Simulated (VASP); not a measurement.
# In3TeMo3 (R-3m) in VASP: further runs

Runs on In3TeMo3. Level: PBE. Tasks: single point.

Everything below comes from runs of VASP 6.6.1. Logs are shortened: lines on timing, memory, paths and dates and some standing lists are left out, and cuts for length are marked.

## Step 1: The cell of the first run

The structure is trigonal, space group R-3m (No. 166). The conventional cell has a = 5.702 Å, b = 5.702 Å, c = 16.074 Å, α = 90.00°, β = 90.00°, γ = 120.00°. Within 3.8 Å of In (site symmetry 2/m) lie 4 In at 2.85 Å and 4 Mo at 3.14 Å and 2 Te at 3.14 Å. Within 3.8 Å of Te (site symmetry -3m) lie 6 Mo at 2.85 Å and 6 In at 3.14 Å. Within 3.8 Å of Mo (site symmetry 2/m) lie 4 Mo at 2.85 Å and 2 Te at 2.85 Å and 4 In at 3.14 Å.

The cell was generated, and may not be a known phase.

## Step 2: Single point, PBE

INCAR reads:

```
SYSTEM = In3TeMo3
PREC = Accurate
ENCUT = 500
EDIFF = 1E-6
ISMEAR = 0
SIGMA = 0.2
LREAL = .False.
LASPH = .True.
NELM = 120
ALGO = Normal
ISIF = 2
LWAVE = .False.
LCHARG = .False.
GGA = PE
NBANDS = 52
GGA_COMPAT = .False.
```

KPOINTS reads:

```
regular mesh
0
Gamma
  3 3 3
  0 0 0
```

POSCAR reads:

```
In3TeMo3
1.0
    2.8509693436      1.6460079199      5.3580340800
   -2.8509693436      1.6460079199      5.3580340800
    0.0000000000     -3.2920158340      5.3580340818
In Te Mo
3 1 3
Direct
    0.5000000000      0.5000000000      0.0000000000
    0.0000000000      0.5000000000      0.5000000000
    0.5000000000      0.0000000000      0.5000000000
    0.5000000000      0.5000000000      0.5000000000
    0.0000000000      0.0000000000      0.5000000000
    0.5000000000      0.0000000000      0.0000000000
    0.0000000000      0.5000000000      0.0000000000
```

Potentials or basis: VASP PAW PBE potentials, release 64 (In_d, Te, Mo_sv).

Run with:

```
cat potpaw_PBE.64/In_d/POTCAR potpaw_PBE.64/Te/POTCAR potpaw_PBE.64/Mo_sv/POTCAR > POTCAR
mpirun -np 1 vasp_std > vasp.out
```

OUTCAR:

```text
SYSTEM = In3TeMo3
   PREC = Accurate
   ENCUT = 500
   EDIFF = 1E-6
   ISMEAR = 0
   LREAL = .False.
   LASPH = .True.
   NELM = 120
   ISIF = 2
   GGA = PE

 ion  position               nearest neighbor table
   1  0.500  0.500  0.000-   2 2.85   3 2.85   3 2.85   2 2.85   6 3.14   6 3.14   7 3.14   7 3.14
                             4 3.14   4 3.14
   2  0.000  0.500  0.500-   1 2.85   1 2.85   3 2.85   3 2.85   5 3.14   4 3.14   5 3.14   4 3.14
                             7 3.14   7 3.14
   3  0.500  0.000  0.500-   1 2.85   1 2.85   2 2.85   2 2.85   4 3.14   4 3.14   5 3.14   5 3.14
                             6 3.14   6 3.14
   4  0.500  0.500  0.500-   6 2.85   7 2.85   6 2.85   7 2.85   5 2.85   5 2.85   3 3.14   2 3.14
                             3 3.14   2 3.14   1 3.14   1 3.14
   5  0.000  0.000  0.500-   6 2.85   7 2.85   7 2.85   6 2.85   4 2.85   4 2.85   3 3.14   3 3.14
                             2 3.14   2 3.14
   6  0.500  0.000  0.000-   4 2.85   5 2.85   4 2.85   5 2.85   7 2.85   7 2.85   1 3.14   1 3.14
                             3 3.14   3 3.14
   7  0.000  0.500  0.000-   4 2.85   5 2.85   5 2.85   4 2.85   6 2.85   6 2.85   1 3.14   1 3.14
                             2 3.14   2 3.14

  LATTYP: Found a trigonal (rhomboedric) cell.
 ALAT       =     6.2885528918
 COS(alpha) =     0.5889320148

  Lattice vectors:

 A1 = (   2.8509693436,   1.6460079199,   5.3580340800)
 A2 = (  -2.8509693436,   1.6460079199,   5.3580340800)
 A3 = (   0.0000000000,  -3.2920158340,   5.3580340818)

Analysis of symmetry for initial positions (statically):
=====================================================================
 Subroutine PRICEL returns:
 Original cell was already a primitive cell.

 Routine SETGRP: Setting up the symmetry group for a
 trigonal (rhombohedral) supercell.

 Subroutine GETGRP returns: Found 12 space group operations
 (whereof 12 operations were pure point group operations)
 out of a pool of 12 trial point group operations.

The static configuration has the point symmetry D_3d.

Analysis of symmetry for dynamics (positions and initial velocities):
=====================================================================
 Subroutine PRICEL returns:
 Original cell was already a primitive cell.

 Routine SETGRP: Setting up the symmetry group for a
 trigonal (rhombohedral) supercell.

 Subroutine GETGRP returns: Found 12 space group operations
 (whereof 12 operations were pure point group operations)
 out of a pool of 12 trial point group operations.

The dynamic configuration has the point symmetry D_3d.

 Subroutine INISYM returns: Found 12 space group operations
 (whereof 12 operations are pure point group operations),
 and found     1 'primitive' translations

----------------------------------------------------------------------------------------

                                     Primitive cell

  volume of cell :     150.8625

  direct lattice vectors                    reciprocal lattice vectors
     2.850969344  1.646007920  5.358034080     0.175378947  0.101255082  0.062211873
    -2.850969344  1.646007920  5.358034080    -0.175378947  0.101255082  0.062211873
     0.000000000 -3.292015834  5.358034082     0.000000000 -0.202510164  0.062211873

  length of vectors
     6.288552892  6.288552892  6.288552892     0.211850616  0.211850616  0.211850616

  position of ions in fractional coordinates (direct lattice)
     0.500000000  0.500000000  0.000000000
     0.000000000  0.500000000  0.500000000
     0.500000000  0.000000000  0.500000000
     0.500000000  0.500000000  0.500000000
     0.000000000  0.000000000  0.500000000
     0.500000000  0.000000000  0.000000000
     0.000000000  0.500000000  0.000000000

  ion indices of the primitive-cell ions
   primitive index   ion index
                 1           1
                 2           2
                 3           3
                 4           4
                 5           5
                 6           6
                 7           7

----------------------------------------------------------------------------------------

 KPOINTS: regular mesh

Automatic generation of k-mesh.
 Grid dimensions read from file:
 generate k-points for:    3    3    3

 Generating k-lattice:

  Cartesian coordinates                     Fractional coordinates (reciprocal lattice)
     0.058459649  0.033751694  0.020737291     0.333333333  0.000000000  0.000000000
    -0.058459649  0.033751694  0.020737291     0.000000000  0.333333333  0.000000000
     0.000000000 -0.067503388  0.020737291     0.000000000  0.000000000  0.333333333

  Length of vectors
     0.070616872  0.070616872  0.070616872

  Shift w.r.t. Gamma in fractional coordinates (k-lattice)
     0.000000000  0.000000000  0.000000000

 Subroutine IBZKPT returns following result:
 ===========================================

 Found      6 irreducible k-points:

 Following reciprocal coordinates:
            Coordinates               Weight
  0.000000  0.000000  0.000000      1.000000
  0.333333 -0.000000 -0.000000      6.000000
  0.333333  0.333333 -0.000000      6.000000
 -0.333333  0.333333  0.000000      6.000000
  0.333333  0.333333  0.333333      2.000000
 -0.333333  0.333333  0.333333      6.000000
   k-points           NKPTS =      6   k-points in BZ     NKDIM =      6   number of bands    NBANDS=     52
   number of dos      NEDOS =    301   number of ions     NIONS =      7
   total plane-waves  NPLWV = 110592
   dimension x,y,z NGX =    48 NGY =   48 NGZ =   48
   dimension x,y,z NGXF=    96 NGYF=   96 NGZF=   96
   ions per type =               3   1   3
   NGX,Y,Z   is equivalent  to a cutoff of  12.69, 12.69, 12.69 a.u.
   NGXF,Y,Z  is equivalent  to a cutoff of  25.38, 25.38, 25.38 a.u.
 SYSTEM =  In3TeMo3
   PREC   = accura    normal or accurate (medium, high low for compatibility)
   ISTART =      0    job   : 0-new  1-cont  2-samecut
   ICHARG =      2    charge: 1-file 2-atom 10-const
   ISPIN  =      1    spin polarized calculation?
   LNONCOLLINEAR =      F non collinear calculations
   LSORBIT =      F    spin-orbit coupling
   LASPH  =      T    aspherical Exc in radial PAW
   ENCUT  =  500.0 eV  36.75 Ry    6.06 a.u.  11.47 11.47 11.47*2*pi/ulx,y,z
   NELM   =    120;   NELMIN=  2; NELMDL= -5     # of ELM steps
   EDIFF  = 0.1E-05   stopping-criterion for ELM
   LREAL  =      F    real-space projection
[... 7 lines left out ...]
   TEBEG  =    0.0;   TEEND  =   0.0 temperature during run
   PSTRESS=    0.0 pullay stress
   NELECT =      87.0000    total number of electrons
   NUPDOWN=      -1.0000    fix difference up-down
   EMIN   =  10.00;   EMAX   =-10.00  energy-range for DOS
   EFERMI =   0.00;   METHOD = LEGACY
   ISMEAR =     0;   SIGMA  =   0.20  broadening in eV -4-tet -1-fermi 0-gaus
   EFERMI_NEDOS =   21; number of points for ismear=-14 and -15
   IALGO  =     38    algorithm
   IMIX   =      4    mixing-type and parameters
     AMIX     =   0.40;   BMIX     =  1.00
     AMIX_MAG =   1.60;   BMIX_MAG =  1.00
  volume/ion in A,a.u.               =      21.55       145.44
  Fermi-wavevector in a.u.,A,eV,Ry     =   1.362660  2.575054 25.263874  1.856842
  Thomas-Fermi vector in A             =   2.489130
   LORBIT       =      0    0 simple, 1 ext, 2 COOP (PROOUT), +10 PAW based schemes
   GGA     = PE    functional components
   LHFCALC =     F    Hartree Fock is set to
   AEXX    =    0.0000 exact exchange contribution
   IVDW    =     0    specifies the selected vdW correction
   LEPSILON=     F    determine dielectric tensor
   LRPA    =     F    only Hartree local field effects (RPA)
 non-spin polarized calculation
 Gauss-broadening in eV      SIGMA  =   0.20
  energy-cutoff  :      500.00
  volume of cell :      150.86
 maximum number of plane-waves:      3883
 NGX is ok and might be reduce to    48

 number of electron      87.0000001 magnetization

 Free energy of the ion-electron system (eV)
  ---------------------------------------------------
  ext. energy  EPLUGINS =         0.00000000
  ---------------------------------------------------
  free energy    TOTEN  =       -37.79655157 eV

  energy without entropy =      -37.62491170  energy(sigma->0) =      -37.71073164

 E-fermi :   9.4435     XC(G=0): -11.2593

 val. band max:        9.3551956146   @ k =   0.3333  -0.0000  -0.0000
 cond. band min:       9.4560116214   @ k =  -0.3333   0.3333   0.0000
 fundamental gap:      0.1008160068
 Fermi energy:         9.4434567950

 k-point     1 :       0.0000    0.0000    0.0000
  band No.  band energies     occupation
      1     -51.5139      2.00000
      2     -51.4124      2.00000
      3     -51.4124      2.00000
      4     -25.9661      2.00000
      5     -25.8269      2.00000
      6     -25.8269      2.00000
[... 44 lines left out ...]
     51      11.4933      0.00000
     52      11.4943      0.00000

 k-point     2 :       0.3333   -0.0000   -0.0000
  band No.  band energies     occupation
      1     -51.4927      2.00000
      2     -51.4341      2.00000
      3     -51.4125      2.00000
      4     -25.8716      2.00000
      5     -25.7434      2.00000
      6     -25.7204      2.00000
[... 44 lines left out ...]
     51      11.4230      0.00000
     52      11.8577      0.00000

 k-point     3 :       0.3333    0.3333   -0.0000
  band No.  band energies     occupation
      1     -51.4927      2.00000
      2     -51.4341      2.00000
      3     -51.4125      2.00000
      4     -25.8717      2.00000
      5     -25.7434      2.00000
      6     -25.7205      2.00000
[... 44 lines left out ...]
     51      11.7593      0.00000
     52      11.8982      0.00000

 k-point     4 :      -0.3333    0.3333    0.0000
  band No.  band energies     occupation
      1     -51.4635      2.00000
      2     -51.4634      2.00000
      3     -51.4125      2.00000
      4     -25.7551      2.00000
      5     -25.7040      2.00000
      6     -25.7038      2.00000
[... 44 lines left out ...]
     51      11.6812      0.00000
     52      12.3599      0.00000

 k-point     5 :       0.3333    0.3333    0.3333
  band No.  band energies     occupation
      1     -51.5139      2.00000
      2     -51.4124      2.00000
      3     -51.4124      2.00000
      4     -25.9662      2.00000
      5     -25.8271      2.00000
      6     -25.8271      2.00000
[... 44 lines left out ...]
     51      11.2771      0.00000
     52      11.8360      0.00000

 k-point     6 :      -0.3333    0.3333    0.3333
  band No.  band energies     occupation
      1     -51.4926      2.00000
      2     -51.4341      2.00000
      3     -51.4125      2.00000
      4     -25.8717      2.00000
      5     -25.7435      2.00000
      6     -25.7206      2.00000
[... 44 lines left out ...]
     51      11.7048      0.00000
     52      11.9706      0.00000

------------------------ aborting loop because EDIFF is reached ----------------------------------------

  FORCE on cell =-STRESS in cart. coord.  units (eV):
  Direction    XX          YY          ZZ          XY          YZ          ZX
  --------------------------------------------------------------------------------------
  -------------------------------------------------------------------------------------
  Total       -0.0941732     -0.0941732      0.3022698     -0.0000000      0.0000000      0.0000000
  in kB       -1.0001309     -1.0001309      3.2101416     -0.0000000      0.0000000      0.0000000
  external PRESSURE =       0.4032933 kB  Pullay stress =       0.0000000 kB

 VOLUME and BASIS-vectors are now :
 -----------------------------------------------------------------------------
  energy-cutoff  :      500.00
  volume of cell :      150.86
      direct lattice vectors                 reciprocal lattice vectors
     2.850969344  1.646007920  5.358034080     0.175378947  0.101255082  0.062211873
    -2.850969344  1.646007920  5.358034080    -0.175378947  0.101255082  0.062211873
     0.000000000 -3.292015834  5.358034082     0.000000000 -0.202510164  0.062211873

 POSITION                                       TOTAL-FORCE (eV/Angst)
 -----------------------------------------------------------------------------------
      0.00000      1.64601      5.35803        -0.000000      0.000000      0.000000
     -1.42548     -0.82300      5.35803        -0.000000     -0.000000     -0.000000
      1.42548     -0.82300      5.35803        -0.000000     -0.000000      0.000000
      0.00000      0.00000      8.03705        -0.000000      0.000000     -0.000000
      0.00000     -1.64601      2.67902         0.000000     -0.000000      0.000000
      1.42548      0.82300      2.67902        -0.000000     -0.000000      0.000000
     -1.42548      0.82300      2.67902         0.000000     -0.000000     -0.000000
 -----------------------------------------------------------------------------------
    total drift:                                0.000000     -0.000000      0.000000

  FREE ENERGIE OF THE ION-ELECTRON SYSTEM (eV)
  ---------------------------------------------------
  free  energy   TOTEN  =       -37.7965515716 eV

  energy  without entropy=      -37.6249117024  energy(sigma->0) =      -37.71073164
```

Run time: 2.2 min. Hardware: 1 thread of Intel Xeon 8259CL, shared host; peak memory 0.33 GiB.

Results:

| Item | Value |
| --- | --- |
| Free energy | -37.7966 eV |
| Pressure | 0.0 GPa |
| Band gap on the k mesh | zero (an odd number of electrons rules out a gap without spin polarisation) |

Caveat: the k points lie up to 0.44 Å⁻¹ apart, too coarse for converged energies and pressures of a metal; spin-orbit coupling is left out, which moves the levels of the heavy elements.

[end of part 1 of 2]

The gap in the log of VASP goes by the Fermi energy; the results here count the filled bands.